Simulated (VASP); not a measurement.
The system is Si.

```xyz
4
Lattice="4.2438 0.0000 0.0000 0.0000 4.2438 0.0000 0.0000 0.0000 4.2438" Properties=species:S:1:pos:R:3 pbc="T T T"
Si    2.1219    0.0000    0.0000
Si    0.0000    2.1219    0.0000
Si    0.0000    0.0000    2.1219
Si    0.0000    0.0000    0.0000
```

The cell was generated, and may not be a known phase.

```yaml
Program: VASP 6.6.1
Task: relaxation of cell and atoms
Functional: PBE
Potentials_or_basis: VASP PAW PBE potentials, release 64 (Si)
Cutoff: 500 eV
k_mesh: 4 × 4 × 4
Occupations: gaussian, width 0.1 eV
Spin: no spin polarisation
```

At the start: pressure 28.1 GPa; volume 19.11 Å³/atom.

Problem. How do energy, volume and symmetry change on relaxing?

Solution. Over 3 steps the energy falls by 440.5 meV/atom and the volume is 25.61 Å³/atom (+34.1 %); space group Pm-3m (No. 221, to 0.1 Å) before and after.

Step by step:
```csv
step,energy change (eV),largest force (eV/Å),pressure (GPa),volume (Å³)
1,0.0000,0.0000,28.14,76.43
2,-1.4731,0.0000,-4.46,119.89
3,-1.7622,0.0000,-0.15,102.46
```

Final structure:
```xyz
4
Lattice="4.6793 0.0000 0.0000 0.0000 4.6793 0.0000 0.0000 0.0000 4.6793" Properties=species:S:1:pos:R:3 pbc="T T T"
Si    2.3396    0.0000    0.0000
Si    0.0000    2.3396    0.0000
Si    0.0000    0.0000    2.3396
Si    0.0000    0.0000    0.0000
```

Caveat: the k points lie up to 0.34 Å⁻¹ apart in the final cell, too coarse for converged energies and pressures of a metal; the volume moved by over 15 % at a fixed basis, so the end points are rough.

Run time: the PBE cell relaxation behind this (4 atoms in its input) needed 25 s (wall time) on one MPI rank of Intel Xeon 8481C. Command: `mpirun -np 1 vasp_std > vasp.out`. The host was shared with other jobs.
